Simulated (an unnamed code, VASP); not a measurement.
# BSbH2 in VASP and in the unnamed code

```xyz
4
Lattice="3.7316 0.0000 0.0000 -1.8658 3.2317 0.0000 0.0000 0.0000 32.0000" Properties=species:S:1:pos:R:3 pbc="T T T"
B     0.0000    2.1545   16.3076
Sb    1.8658    1.0772   15.6718
H     0.0000    2.1545   17.5146
H     1.8658    1.0772   13.9560
```

Alike in both runs: functional PBE; dispersion D3(BJ); k mesh 9 × 9 × 1; occupations gaussian, width 0.02 eV; no spin polarisation.

The unnamed code relaxed the structure, and its values are those at the end. VASP's run is a single point on that final structure, the one shown.

|  | VASP | unnamed code |
| --- | --- | --- |
| version | VASP 6.6.1 | unnamed code |
| potentials or method | VASP PAW PBE potentials, release 64 (B, Sb, H), cutoff 420 eV | scalar-relativistic, plane waves, PAW |
| valence electrons in the cell | 10 | 20 |

VASP gave:

- gap on the k mesh at the Fermi level (eV): 2.69
- least direct gap on the mesh (eV): 2.69
- rms of the force components (eV/Å): 0.038

Task: What did the unnamed code give for the same quantities?

Result: gap on the k mesh at the Fermi level (eV): 2.68; least direct gap on the mesh (eV): 2.68; rms of the force components (eV/Å): 0.001.

VASP's potentials hold 10 valence electrons a cell and the unnamed code's 20, so a difference there can come from the potentials and not from the codes.

Neither program's run includes spin-orbit coupling.
